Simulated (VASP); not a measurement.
# TeSe3 (P6_3/m) in VASP: single point with PBE

Aim: the single point of TeSe3 with PBE.

Everything below comes from runs of VASP 6.6.1. Logs are shortened: lines on timing, memory, paths and dates and some standing lists are left out, and cuts for length are marked.

## 1. The cell of the first run

It takes space group P6_3/m (No. 176, hexagonal). Conventional cell: a = 7.480 Å, b = 7.480 Å, c = 3.981 Å, α = 90.00°, β = 90.00°, γ = 120.00°. Within 3.8 Å of Te (site symmetry -6) lie 9 Se at 2.91 to 3.28 Å. Within 3.8 Å of Se (site symmetry m) lie 3 Te at 2.91 to 3.28 Å and 6 Se at 3.03 to 3.68 Å.

The cell was generated, and may not be a known phase.

## 2. Single point, PBE

INCAR reads:

```
  ALGO = Normal
  EDIFF = 1E-6
  ENCUT = 500
  GGA = PE
  GGA_COMPAT = False
  ISIF = 2
  ISMEAR = 0
  LASPH = True
  LCHARG = False
  LREAL = False
  LWAVE = False
  NBANDS = 34
  NELM = 120
  PREC = Accurate
  SIGMA = 0.15
```

KPOINTS reads:

```
k-points
0
Gamma
  2 2 3
```

POSCAR reads:

```
TeSe3
1.0
    7.4803645680      0.0000000000      0.0000000000
   -3.7401822840      6.4781857455      0.0000000000
    0.0000000000      0.0000000000      3.9812493037
Te Se
2 6
Direct
    0.6666666667      0.3333333333      0.7500000000
    0.3333333333      0.6666666667      0.2500000000
    0.6537723407      0.7653891841      0.7500000000
    0.8883831566      0.6537723407      0.2500000000
    0.3462276593      0.2346108159      0.2500000000
    0.1116168434      0.3462276593      0.7500000000
    0.2346108159      0.8883831566      0.7500000000
    0.7653891841      0.1116168434      0.2500000000
```

Potentials or basis: VASP PAW PBE potentials, release 64 (Te, Se).

Launch:

```
$ cat potpaw_PBE.64/Te/POTCAR potpaw_PBE.64/Se/POTCAR > POTCAR
$ mpirun -np 1 vasp_std > vasp.out
```

OUTCAR:

```text
EDIFF = 1E-6
   ENCUT = 500
   GGA = PE
   ISIF = 2
   ISMEAR = 0
   LASPH = True
   LREAL = False
   NELM = 120
   PREC = Accurate

 ion  position               nearest neighbor table
   1  0.667  0.333  0.750-   8 2.91   8 2.91   4 2.91   4 2.91   5 2.91   5 2.91
   2  0.333  0.667  0.250-   7 2.91   7 2.91   6 2.91   6 2.91   3 2.91   3 2.91
   3  0.654  0.765  0.750-   2 2.91   2 2.91
   4  0.888  0.654  0.250-   1 2.91   1 2.91
   5  0.346  0.235  0.250-   1 2.91   1 2.91
   6  0.112  0.346  0.750-   2 2.91   2 2.91
   7  0.235  0.888  0.750-   2 2.91   2 2.91
   8  0.765  0.112  0.250-   1 2.91   1 2.91

  LATTYP: Found a hexagonal cell.
 ALAT       =     7.4803645680
 C/A-ratio  =     0.5322266405

  Lattice vectors:

 A1 = (   7.4803645680,   0.0000000000,   0.0000000000)
 A2 = (  -3.7401822840,   6.4781857455,   0.0000000000)
 A3 = (   0.0000000000,   0.0000000000,   3.9812493037)

Analysis of symmetry for initial positions (statically):
=====================================================================
 Subroutine PRICEL returns:
 Original cell was already a primitive cell.

 Routine SETGRP: Setting up the symmetry group for a
 hexagonal supercell.

 Subroutine GETGRP returns: Found 12 space group operations
 (whereof  6 operations were pure point group operations)
 out of a pool of 24 trial point group operations.

The static configuration has the point symmetry S_6 .
 The point group associated with its full space group is C_6h.

Analysis of symmetry for dynamics (positions and initial velocities):
=====================================================================
 Subroutine PRICEL returns:
 Original cell was already a primitive cell.

 Routine SETGRP: Setting up the symmetry group for a
 hexagonal supercell.

 Subroutine GETGRP returns: Found 12 space group operations
 (whereof  6 operations were pure point group operations)
 out of a pool of 24 trial point group operations.

The dynamic configuration has the point symmetry S_6 .
 The point group associated with its full space group is C_6h.

 Subroutine INISYM returns: Found 12 space group operations
 (whereof  6 operations are pure point group operations),
 and found     1 'primitive' translations

----------------------------------------------------------------------------------------

                                     Primitive cell

  volume of cell :     192.9281

  direct lattice vectors                    reciprocal lattice vectors
     7.480364568  0.000000000  0.000000000     0.133683324  0.077182103  0.000000000
    -3.740182284  6.478185746  0.000000000     0.000000000  0.154364206  0.000000000
     0.000000000  0.000000000  3.981249304     0.000000000  0.000000000  0.251177438

  length of vectors
     7.480364568  7.480364568  3.981249304     0.154364206  0.154364206  0.251177438

  position of ions in fractional coordinates (direct lattice)
     0.666666667  0.333333333  0.750000000
     0.333333333  0.666666667  0.250000000
     0.653772341  0.765389184  0.750000000
     0.888383157  0.653772341  0.250000000
     0.346227659  0.234610816  0.250000000
     0.111616843  0.346227659  0.750000000
     0.234610816  0.888383157  0.750000000
     0.765389184  0.111616843  0.250000000

  ion indices of the primitive-cell ions
   primitive index   ion index
                 1           1
                 2           2
                 3           3
                 4           4
                 5           5
                 6           6
                 7           7
                 8           8

----------------------------------------------------------------------------------------

 KPOINTS: k-points

Automatic generation of k-mesh.
 Grid dimensions read from file:
 generate k-points for:    2    2    3

 Generating k-lattice:

  Cartesian coordinates                     Fractional coordinates (reciprocal lattice)
     0.066841662  0.038591052  0.000000000     0.500000000  0.000000000  0.000000000
     0.000000000  0.077182103  0.000000000     0.000000000  0.500000000  0.000000000
     0.000000000  0.000000000  0.083725813     0.000000000  0.000000000  0.333333333

  Length of vectors
     0.077182103  0.077182103  0.083725813

  Shift w.r.t. Gamma in fractional coordinates (k-lattice)
     0.000000000  0.000000000  0.000000000

 Subroutine IBZKPT returns following result:
 ===========================================

 Found      4 irreducible k-points:

 Following reciprocal coordinates:
            Coordinates               Weight
  0.000000  0.000000  0.000000      1.000000
  0.500000  0.000000  0.000000      3.000000
  0.000000  0.000000  0.333333      2.000000
  0.500000  0.000000  0.333333      6.000000
   k-points           NKPTS =      4   k-points in BZ     NKDIM =      4   number of bands    NBANDS=     34
   number of dos      NEDOS =    301   number of ions     NIONS =      8
   total plane-waves  NPLWV =  94080
   dimension x,y,z NGX =    56 NGY =   56 NGZ =   30
   dimension x,y,z NGXF=   112 NGYF=  112 NGZF=   60
   ions per type =               2   6
   NGX,Y,Z   is equivalent  to a cutoff of  12.45, 12.45, 12.53 a.u.
   NGXF,Y,Z  is equivalent  to a cutoff of  24.89, 24.89, 25.05 a.u.
 SYSTEM =  unknown system
   PREC   = accura    normal or accurate (medium, high low for compatibility)
   ISTART =      0    job   : 0-new  1-cont  2-samecut
   ICHARG =      2    charge: 1-file 2-atom 10-const
   ISPIN  =      1    spin polarized calculation?
   LNONCOLLINEAR =      F non collinear calculations
   LSORBIT =      F    spin-orbit coupling
   LASPH  =      T    aspherical Exc in radial PAW
   ENCUT  =  500.0 eV  36.75 Ry    6.06 a.u.  13.64 13.64  7.26*2*pi/ulx,y,z
   NELM   =    120;   NELMIN=  2; NELMDL= -5     # of ELM steps
   EDIFF  = 0.1E-05   stopping-criterion for ELM
   LREAL  =      F    real-space projection
   EDIFFG = 0.1E-04   stopping-criterion for IOM
   NSW    =      0    number of steps for IOM
   IBRION =     -1    ionic relax: 0-MD 1-quasi-New 2-CG
   NFREE  =      0    steps in history (QN), initial steepest desc. (CG)
   ISIF   =      2    stress and relaxation
   ISYM   =      2    0-nonsym 1-usesym 2-fastsym
   POTIM  = 0.5000    time-step for ionic-motion
   TEBEG  =    0.0;   TEEND  =   0.0 temperature during run
   PSTRESS=    0.0 pullay stress
   NELECT =      48.0000    total number of electrons
   NUPDOWN=      -1.0000    fix difference up-down
   EMIN   =  10.00;   EMAX   =-10.00  energy-range for DOS
   EFERMI =   0.00;   METHOD = LEGACY
   ISMEAR =     0;   SIGMA  =   0.15  broadening in eV -4-tet -1-fermi 0-gaus
   EFERMI_NEDOS =   21; number of points for ismear=-14 and -15
   IALGO  =     38    algorithm
   IMIX   =      4    mixing-type and parameters
     AMIX     =   0.40;   BMIX     =  1.00
     AMIX_MAG =   1.60;   BMIX_MAG =  1.00
  volume/ion in A,a.u.               =      24.12       162.74
  Fermi-wavevector in a.u.,A,eV,Ry     =   1.029651  1.945758 14.424642  1.060181
  Thomas-Fermi vector in A             =   2.163709
   LORBIT       =      0    0 simple, 1 ext, 2 COOP (PROOUT), +10 PAW based schemes
   GGA     = PE    functional components
   LHFCALC =     F    Hartree Fock is set to
   AEXX    =    0.0000 exact exchange contribution
   IVDW    =     0    specifies the selected vdW correction
   LEPSILON=     F    determine dielectric tensor
   LRPA    =     F    only Hartree local field effects (RPA)
 non-spin polarized calculation
 Gauss-broadening in eV      SIGMA  =   0.15
  energy-cutoff  :      500.00
  volume of cell :      192.93
 maximum number of plane-waves:      4929
 NGX is ok and might be reduce to    56

 number of electron      47.9999992 magnetization

 Free energy of the ion-electron system (eV)
  ---------------------------------------------------
  ext. energy  EPLUGINS =         0.00000000
  ---------------------------------------------------
  free energy    TOTEN  =       -24.74849318 eV

  energy without entropy =      -24.70103630  energy(sigma->0) =      -24.72476474

 E-fermi :   5.3133     XC(G=0):  -9.9482

 val. band max:        5.2834589809   @ k =   0.5000   0.0000   0.0000
 cond. band min:       5.5724387843   @ k =   0.0000   0.0000   0.3333
 fundamental gap:      0.2889798034
 Fermi energy:         5.3132952736

 k-point     1 :       0.0000    0.0000    0.0000
  band No.  band energies     occupation
      1      -9.9507      2.00000
      2      -8.0039      2.00000
      3      -8.0039      2.00000
      4      -7.9659      2.00000
      5      -7.0427      2.00000
      6      -7.0427      2.00000
[... 26 lines left out ...]
     33       9.4314      0.00000
     34      10.2869      0.00000

 k-point     2 :       0.5000    0.0000    0.0000
  band No.  band energies     occupation
      1      -9.4253      2.00000
      2      -9.1545      2.00000
      3      -8.1638      2.00000
      4      -8.0457      2.00000
      5      -6.7347      2.00000
      6      -6.2847      2.00000
[... 26 lines left out ...]
     33      10.6473      0.00000
     34      10.7077      0.00000

 k-point     3 :       0.0000    0.0000    0.3333
  band No.  band energies     occupation
      1      -9.0755      2.00000
      2      -7.5152      2.00000
      3      -7.5152      2.00000
      4      -7.3488      2.00000
      5      -6.9551      2.00000
      6      -6.9551      2.00000
[... 26 lines left out ...]
     33      11.7930      0.00000
     34      11.7935      0.00000

 k-point     4 :       0.5000    0.0000    0.3333
  band No.  band energies     occupation
      1      -8.5975      2.00000
      2      -8.3760      2.00000
      3      -7.6304      2.00000
      4      -7.4826      2.00000
      5      -6.8778      2.00000
      6      -6.7073      2.00000
[... 26 lines left out ...]
     33      11.4154      0.00000
     34      11.8027      0.00000

------------------------ aborting loop because EDIFF is reached ----------------------------------------

  FORCE on cell =-STRESS in cart. coord.  units (eV):
  Direction    XX          YY          ZZ          XY          YZ          ZX
  --------------------------------------------------------------------------------------
  -------------------------------------------------------------------------------------
  Total       -0.6437367     -0.6437367      0.4123948     -0.0000007      0.0000000      0.0000000
  in kB       -5.3459310     -5.3459310      3.4247446     -0.0000055      0.0000000      0.0000000
  external PRESSURE =      -2.4223725 kB  Pullay stress =       0.0000000 kB

 VOLUME and BASIS-vectors are now :
 -----------------------------------------------------------------------------
  energy-cutoff  :      500.00
  volume of cell :      192.93
      direct lattice vectors                 reciprocal lattice vectors
     7.480364568  0.000000000  0.000000000     0.133683324  0.077182103  0.000000000
    -3.740182284  6.478185746  0.000000000     0.000000000  0.154364206  0.000000000
     0.000000000  0.000000000  3.981249304     0.000000000  0.000000000  0.251177438

 POSITION                                       TOTAL-FORCE (eV/Angst)
 -----------------------------------------------------------------------------------
      3.74018      2.15940      2.98594         0.000000      0.000000     -0.000000
     -0.00000      4.31879      0.99531         0.000000      0.000000      0.000000
      2.02776      4.95833      2.98594         0.003854     -0.016526     -0.000000
      4.20020      4.23526      0.99531         0.016238     -0.004925     -0.000000
      1.71242      1.51985      0.99531        -0.003854      0.016526     -0.000000
     -0.46002      2.24293      2.98594        -0.016238      0.004925     -0.000000
     -1.56774      5.75511      2.98594         0.012385      0.011600      0.000000
      5.30792      0.72307      0.99531        -0.012385     -0.011600      0.000000
 -----------------------------------------------------------------------------------
    total drift:                               -0.000000      0.000000     -0.000000

  FREE ENERGIE OF THE ION-ELECTRON SYSTEM (eV)
  ---------------------------------------------------
  free  energy   TOTEN  =       -24.7484931814 eV

  energy  without entropy=      -24.7010363027  energy(sigma->0) =      -24.72476474
```

Run time: 54 s. Hardware: 1 thread of Intel Xeon 8481C, shared host; peak memory 0.29 GiB.

What came out:

- Free energy: -24.7485 eV
- Pressure: -0.2 GPa
- Largest force: 0.017 eV/Å
- Band gap on the k mesh: zero (bands 24 and 25 overlap by 0.57 eV)

Forces in eV/Å, atoms in the order of the input:
```
Te   0.000  0.000  0.000
Te   0.000  0.000  0.000
Se   0.004 -0.017  0.000
Se   0.016 -0.005  0.000
Se  -0.004  0.017  0.000
Se  -0.016  0.005  0.000
Se   0.012  0.012  0.000
Se  -0.012 -0.012  0.000
```

Stress tensor (GPa, compression positive):
```
-0.53  0.00  0.00
 0.00 -0.53  0.00
 0.00  0.00  0.34
```

Levels at points of the mesh, in eV from the Fermi level:
| k point | band 22 | band 23 | band 24 | band 25 | band 26 | band 27 |
| --- | --- | --- | --- | --- | --- | --- |
| (0.00, 0.00, 0.00) | -1.30 | -0.88 | -0.88 | -0.31 | 0.56 | 0.57 |
| (0.50, 0.00, 0.00) | -0.54 | -0.28 | -0.10 | -0.03 | 0.42 | 0.85 |

Caveat: the k points lie up to 0.53 Å⁻¹ apart, too coarse for converged energies and pressures of a metal; spin-orbit coupling is left out, which moves the levels of the heavy elements.

The gap in the log of VASP goes by the Fermi energy; the results here count the filled bands.